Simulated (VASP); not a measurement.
# Ti in VASP: notebook

The runs below take Ti through relaxation of the atoms, single point, with PBE.

Everything below comes from runs of VASP 6.6.1. Logs are shortened: lines on timing, memory, paths and dates and some standing lists are left out, and cuts for length are marked.

## Step 1: The cell of the first run

The cell holds a slab with vacuum, 6 atoms: a = 2.938 Å, b = 2.938 Å, c = 26.627 Å, α = 90.00°, β = 90.00°, γ = 120.00°.

## Step 2: Relaxation of the atoms, PBE

The input, INCAR:

```
SYSTEM = Ti
ALGO = Fast ; DIPOL = 0.5 0.5 0.500
EDIFF = 1E-6 ; EDIFFG = -0.02
ENCUT = 520 ; GGA = PE
IBRION = 2 ; IDIPOL = 3
ISIF = 2 ; ISMEAR = 0
LASPH = .TRUE. ; LCHARG = .FALSE.
LDIPOL = .TRUE. ; LREAL = .FALSE.
LWAVE = .FALSE. ; NELM = 60
NSW = 80 ; PREC = Accurate
SIGMA = 0.1
```

The input, KPOINTS:

```
k-points
0
G
  12 12 1
  0 0 0
```

The input, POSCAR:

```
Ti
1.0
    2.9384580613      0.0000000000      0.0000000000
   -1.4692290307      2.5447793290      0.0000000000
    0.0000000000      0.0000000000     26.6265850347
Ti
6
Direct
    0.6666666667      0.3333333333      0.2816733723
    0.3333333333      0.6666666667      0.3690040234
    0.6666666667      0.3333333333      0.4563346745
    0.3333333333      0.6666666667      0.5436653255
    0.6666666667      0.3333333333      0.6309959766
    0.3333333333      0.6666666667      0.7183266277
```

Potentials or basis: VASP PAW PBE potentials, release 64 (Ti_sv).

On the command line:

```bash
$ cat potpaw_PBE.64/Ti_sv/POTCAR > POTCAR
$ mpirun -np 1 vasp_std > vasp.out
```

OUTCAR:

```text
SYSTEM = Ti
   EDIFF = 1E-6
   EDIFFG = -0.02
   ENCUT = 520
   GGA = PE
   IBRION = 2
   ISIF = 2
   ISMEAR = 0
   LASPH = .TRUE.
   LREAL = .FALSE.
   NELM = 60
   NSW = 80
   PREC = Accurate

 ion  position               nearest neighbor table
   1  0.667  0.333  0.282-   2 2.88   2 2.88   2 2.88
   2  0.333  0.667  0.369-   3 2.88   1 2.88   3 2.88   1 2.88   3 2.88   1 2.88
   3  0.667  0.333  0.456-   4 2.88   4 2.88   4 2.88   2 2.88   2 2.88   2 2.88
   4  0.333  0.667  0.544-   3 2.88   3 2.88   3 2.88   5 2.88   5 2.88   5 2.88
   5  0.667  0.333  0.631-   4 2.88   6 2.88   4 2.88   6 2.88   4 2.88   6 2.88
   6  0.333  0.667  0.718-   5 2.88   5 2.88   5 2.88

  LATTYP: Found a hexagonal cell.
 ALAT       =     2.9384580613
 C/A-ratio  =     9.0614140067

  Lattice vectors:

 A1 = (   2.9384580613,   0.0000000000,   0.0000000000)
 A2 = (  -1.4692290307,   2.5447793290,   0.0000000000)
 A3 = (   0.0000000000,   0.0000000000,  26.6265850347)

Analysis of symmetry for initial positions (statically):
=====================================================================
 Subroutine PRICEL returns:
 Original cell was already a primitive cell.

 Routine SETGRP: Setting up the symmetry group for a
 hexagonal supercell.

 Subroutine GETGRP returns: Found 12 space group operations
 (whereof 12 operations were pure point group operations)
 out of a pool of 24 trial point group operations.

The static configuration has the point symmetry D_3d.

Analysis of symmetry for dynamics (positions and initial velocities):
=====================================================================
 Subroutine PRICEL returns:
 Original cell was already a primitive cell.

 Routine SETGRP: Setting up the symmetry group for a
 hexagonal supercell.

 Subroutine GETGRP returns: Found 12 space group operations
 (whereof 12 operations were pure point group operations)
 out of a pool of 24 trial point group operations.

The dynamic configuration has the point symmetry D_3d.

 Subroutine INISYM returns: Found 12 space group operations
 (whereof 12 operations are pure point group operations),
 and found     1 'primitive' translations

----------------------------------------------------------------------------------------

                                     Primitive cell

  volume of cell :     199.1063

  direct lattice vectors                    reciprocal lattice vectors
     2.938458061  0.000000000  0.000000000     0.340314539  0.196480691  0.000000000
[... 125 lines left out ...]
 maximum number of plane-waves:      5499
 NGX is ok and might be reduce to    24

--------------------------------------- Ionic step        1  -------------------------------------------

 number of electron      71.9999994 magnetization

 Free energy of the ion-electron system (eV)
  ---------------------------------------------------
  ext. energy  EPLUGINS =         0.00000000
  ---------------------------------------------------
  free energy    TOTEN  =       -45.09529596 eV

  energy without entropy =      -45.04299363  energy(sigma->0) =      -45.06914479

------------------------ aborting loop EDIFF was not reached (unconverged)  ----------------------------

  FORCE on cell =-STRESS in cart. coord.  units (eV):
  Direction    XX          YY          ZZ          XY          YZ          ZX
  --------------------------------------------------------------------------------------
  -------------------------------------------------------------------------------------
  Total       -1.9696213     -1.9696213     -2.7743242      0.0000000      0.0000000     -0.0000000
  in kB      -15.8492319    -15.8492319    -22.3245492      0.0000000      0.0000000     -0.0000000
  external PRESSURE =     -18.0076710 kB  Pullay stress =       0.0000000 kB
[... 101 lines left out ...]
  FREE ENERGIE OF THE ION-ELECTRON SYSTEM (eV)
  ---------------------------------------------------
  free  energy   TOTEN  =       -45.1950185148 eV

  energy  without entropy=      -45.1482676845  energy(sigma->0) =      -45.17164310

[... ionic steps 4 to 10 ...]

--------------------------------------- Ionic step       11  -------------------------------------------

 number of electron      71.9999989 magnetization

------------------------ aborting loop because EDIFF is reached ----------------------------------------
[... 69 lines left out ...]
  FREE ENERGIE OF THE ION-ELECTRON SYSTEM (eV)
  ---------------------------------------------------
  free  energy   TOTEN  =       -45.2058015489 eV

  energy  without entropy=      -45.1615057682  energy(sigma->0) =      -45.18365366

 dipolmoment           0.000000      0.000000      0.000000 electrons x Angstroem

--------------------------------------- Ionic step       13  -------------------------------------------

 number of electron      71.9999988 magnetization

 dipolmoment           0.000000      0.000000     -0.000000 electrons x Angstroem

 Free energy of the ion-electron system (eV)
  ---------------------------------------------------
  ext. energy  EPLUGINS =         0.00000000
  ---------------------------------------------------
  free energy    TOTEN  =       -45.20589790 eV

  energy without entropy =      -45.16161705  energy(sigma->0) =      -45.18375747

 E-fermi :   2.3846     XC(G=0):  -6.7417

 val. band max:        2.3316204497   @ k =   0.1667   0.0833   0.0000
 cond. band min:       2.3880011825   @ k =   0.3333   0.0000   0.0000
 fundamental gap:      0.0563807328
 Fermi energy:         2.3845787928

 k-point     1 :       0.0000    0.0000    0.0000
  band No.  band energies     occupation
      1     -54.5223      2.00000
      2     -54.5217      2.00000
      3     -54.4647      2.00000
      4     -54.3925      2.00000
      5     -54.3053      2.00000
      6     -54.3012      2.00000
[... 863 lines left out ...]
     42       2.6902      0.00002
     43       2.6902      0.00002

------------------------ aborting loop because EDIFF is reached ----------------------------------------

 vacuum level on the upper side and lower side of the slab       (xc-potential included)        -0.100        -0.100

  FORCE on cell =-STRESS in cart. coord.  units (eV):
  Direction    XX          YY          ZZ          XY          YZ          ZX
  --------------------------------------------------------------------------------------
  -------------------------------------------------------------------------------------
  Total       -0.6050661     -0.6050661     -0.0074999      0.0000000      0.0000000     -0.0000000
  in kB       -4.8688718     -4.8688718     -0.0603502      0.0000000      0.0000000     -0.0000000
  external PRESSURE =      -3.2660313 kB  Pullay stress =       0.0000000 kB
[... 21 lines left out ...]
  FREE ENERGIE OF THE ION-ELECTRON SYSTEM (eV)
  ---------------------------------------------------
  free  energy   TOTEN  =       -45.2058979008 eV

  energy  without entropy=      -45.1616170455  energy(sigma->0) =      -45.18375747

 reached required accuracy - stopping structural energy minimisation

 vacuum level on the upper side and lower side of the slab         6.673         6.673
```

OSZICAR:

```text
N       E                     dE             d eps       ncg     rms          rms(c)
DAV:   1     0.955309281020E+03    0.95531E+03   -0.39501E+04  1754   0.183E+03
DAV:   2     0.825443373936E+02   -0.87276E+03   -0.86320E+03  1665   0.578E+02
DAV:   3    -0.290474101583E+02   -0.11159E+03   -0.10943E+03  2599   0.179E+02
[... 430 lines left out ...]
RMM:   7    -0.452058929845E+02   -0.37577E-05   -0.42529E-05  2326   0.315E-02    0.378E-03
RMM:   8    -0.452058949932E+02   -0.20087E-05   -0.25677E-05  2075   0.206E-02    0.110E-03
RMM:   9    -0.452058961770E+02   -0.11838E-05   -0.13806E-05  1840   0.158E-02    0.306E-04
RMM:  10    -0.452058972612E+02   -0.10842E-05   -0.12091E-05  1833   0.132E-02    0.239E-04
RMM:  11    -0.452058979008E+02   -0.63961E-06   -0.74655E-06  1655   0.108E-02
  13 F= -.45205898E+02 E0= -.45183757E+02  d E =-.963519E-04
```

CONTCAR:

```text
Ti
   1.00000000000000
     2.9384580613000000    0.0000000000000000    0.0000000000000000
    -1.4692290307000000    2.5447793289999998    0.0000000000000000
     0.0000000000000000    0.0000000000000000   26.6265850346999997
  Ti
     6
Direct
     0.6666666667000030    0.3333333332999970    0.2863098487500766
     0.3333333332999970    0.6666666667000030    0.3673728497966014
     0.6666666667000030    0.3333333332999970    0.4570137193699021
     0.3333333332999970    0.6666666667000030    0.5429862806300978
     0.6666666667000030    0.3333333332999970    0.6326271502033985
     0.3333333332999970    0.6666666667000030    0.7136901512499233

  0.00000000E+00  0.00000000E+00  0.00000000E+00
  0.00000000E+00  0.00000000E+00  0.00000000E+00
  0.00000000E+00  0.00000000E+00  0.00000000E+00
  0.00000000E+00  0.00000000E+00  0.00000000E+00
  0.00000000E+00  0.00000000E+00  0.00000000E+00
  0.00000000E+00  0.00000000E+00  0.00000000E+00
```

Run time: 2.6 h. Hardware: 1 thread of Oxide Virtual Turin-like, shared host; peak memory 0.38 GiB.

What came out:

| Property | Result |
| --- | --- |
| Free energy | -45.2059 eV |
| Energy gained by relaxing | 18.4 meV/atom |
| Ionic steps | 13 |
| Largest force after relaxing | 0.007 eV/Å |
| Band gap on the k mesh | zero (bands 36 and 37 overlap by 0.97 eV) |

Forces in eV/Å, atoms in the order of the input:
```
Ti   0.000  0.000 -0.002
Ti   0.000  0.000 -0.005
Ti   0.000  0.000  0.007
Ti   0.000  0.000 -0.007
Ti   0.000  0.000  0.005
Ti   0.000  0.000  0.002
```

The path:
```csv
step,energy change (eV),largest force (eV/Å),pressure (GPa)
1,0.0000,0.6426,-1.80
2,-0.0590,0.4303,-1.33
3,-0.0997,0.2051,-0.99
4,-0.0513,0.6843,0.07
5,-0.1059,0.0794,-0.80
6,-0.1060,0.0528,-0.76
7,-0.1066,0.0465,-0.73
8,-0.1081,0.0424,-0.63
9,-0.1091,0.0768,-0.44
10,-0.1096,0.0657,-0.42
11,-0.1105,0.0289,-0.34
12,-0.1105,0.0232,-0.34
13,-0.1106,0.0074,-0.33
```

Final structure:
```yaml
crystal:
  lattice:
    - [2.93846, 0.00000, 0.00000]
    - [-1.46923, 2.54478, 0.00000]
    - [0.00000, 0.00000, 26.62659]
  atoms:
    - { symbol: Ti, position: [0.66667, 0.33333, 0.28631] }
    - { symbol: Ti, position: [0.33333, 0.66667, 0.36737] }
    - { symbol: Ti, position: [0.66667, 0.33333, 0.45701] }
    - { symbol: Ti, position: [0.33333, 0.66667, 0.54299] }
    - { symbol: Ti, position: [0.66667, 0.33333, 0.63263] }
    - { symbol: Ti, position: [0.33333, 0.66667, 0.71369] }
```

Levels at points of the mesh, in eV from the Fermi level:
| k point | band 34 | band 35 | band 36 | band 37 | band 38 | band 39 |
| --- | --- | --- | --- | --- | --- | --- |
| (0.00, 0.00, 0.00) | 0.40 | 0.60 | 0.60 | 0.61 | 0.62 | 0.62 |
| (0.50, 0.00, 0.00) | -0.81 | -0.77 | 0.23 | 0.41 | 0.55 | 0.79 |

## Step 3: Single point, PBE

The input, INCAR:

```
SYSTEM = Ti
PREC     = Accurate       ! precision mode
ENCUT    = 400            ! plane-wave cutoff, eV
EDIFF    = 1E-6           ! SCF threshold, eV
ISMEAR   = 0              ! smearing method
SIGMA    = 0.1            ! smearing width, eV
LREAL    = .False.        ! projectors in reciprocal space
LASPH    = .True.         ! aspherical terms in the spheres
NELM     = 120            ! most SCF steps
ALGO     = Normal         ! electronic algorithm
ISIF     = 2              ! what is computed and relaxed
LWAVE    = .False.        ! write WAVECAR
LCHARG   = .False.        ! write CHGCAR
LDIPOL   = .True.       
IDIPOL   = 3            
DIPOL    = 0.5 0.5 0.419
GGA      = PE             ! functional
NBANDS   = 110            ! bands
GGA_COMPAT= .False.      
NELMDL   = -8
```

The input, KPOINTS:

```
Automatic mesh
0
Gamma
  4 4 1
  0 0 0
```

The input, POSCAR:

```
Ti
1.0
    5.8769161226      0.0000000000      0.0000000000
   -2.9384580613      5.0895586581      0.0000000000
    0.0000000000      0.0000000000     27.4509510213
Ti
16
Direct
    0.3333333333      0.1666666667      0.2914288832
    0.3333333334      0.6666666667      0.2914288832
    0.8333333333      0.1666666667      0.2914288832
    0.8333333333      0.6666666667      0.2914288832
    0.1666666666      0.3333333333      0.3761369506
    0.1666666667      0.8333333333      0.3761369506
    0.6666666666      0.3333333333      0.3761369506
    0.6666666667      0.8333333333      0.3761369506
    0.3332981664      0.1672195244      0.4641040391
    0.3330915630      0.6661831261      0.4641629204
    0.8339213580      0.1672195244      0.4641040391
    0.8332255590      0.6664511180      0.4638937402
    0.1665183123      0.3330366247      0.5436117002
    0.1662120718      0.8336272149      0.5430099234
    0.6667585324      0.3335170648      0.5431136005
    0.6674151431      0.8336272149      0.5430099234
```

Potentials or basis: VASP PAW PBE potentials, release 64 (Ti_sv).

On the command line:

```bash
$ cat potpaw_PBE.64/Ti_sv/POTCAR > POTCAR
$ mpirun -np 1 vasp_std > vasp.out
```

Wall time 46 min (1 thread of Oxide Virtual Turin-like, shared host); peak memory 0.73 GiB.

Results (log left out):

```yaml
Free_energy: -117.8426 eV
Largest_force: 0.618 eV/Å
Band_gap_on_the_k_mesh: zero (bands 96 and 97 overlap by 0.64 eV)
```

Forces in eV/Å, atoms in the order of the input:
```
Ti   0.001  0.000  0.616
Ti   0.000  0.001  0.618
Ti  -0.001  0.000  0.616
Ti   0.000  0.000  0.615
Ti   0.000  0.002 -0.597
Ti   0.003  0.000 -0.607
Ti   0.000 -0.003 -0.611
Ti  -0.003  0.000 -0.607
Ti   0.001 -0.004 -0.007
Ti   0.000  0.005 -0.010
Ti  -0.001 -0.004 -0.007
Ti   0.000  0.003 -0.008
Ti   0.000  0.007 -0.042
Ti   0.004 -0.008  0.016
Ti   0.000  0.007  0.000
Ti  -0.004 -0.008  0.016
```

Levels at points of the mesh, in eV from the Fermi level:
```csv
k point,band 95,band 96,band 97,band 98,band 99,band 100,band 101,band 102
"(0.00, 0.00, 0.00)",0.43,0.49,0.49,0.49,0.50,0.65,0.65,0.69
"(0.50, 0.00, 0.00)",-0.29,-0.29,-0.14,-0.14,0.01,0.02,0.17,0.18
"(0.00, 0.50, 0.00)",-0.29,-0.28,-0.14,-0.13,0.01,0.01,0.17,0.18
```

The gap in the log of VASP goes by the Fermi energy; the results here count the filled bands.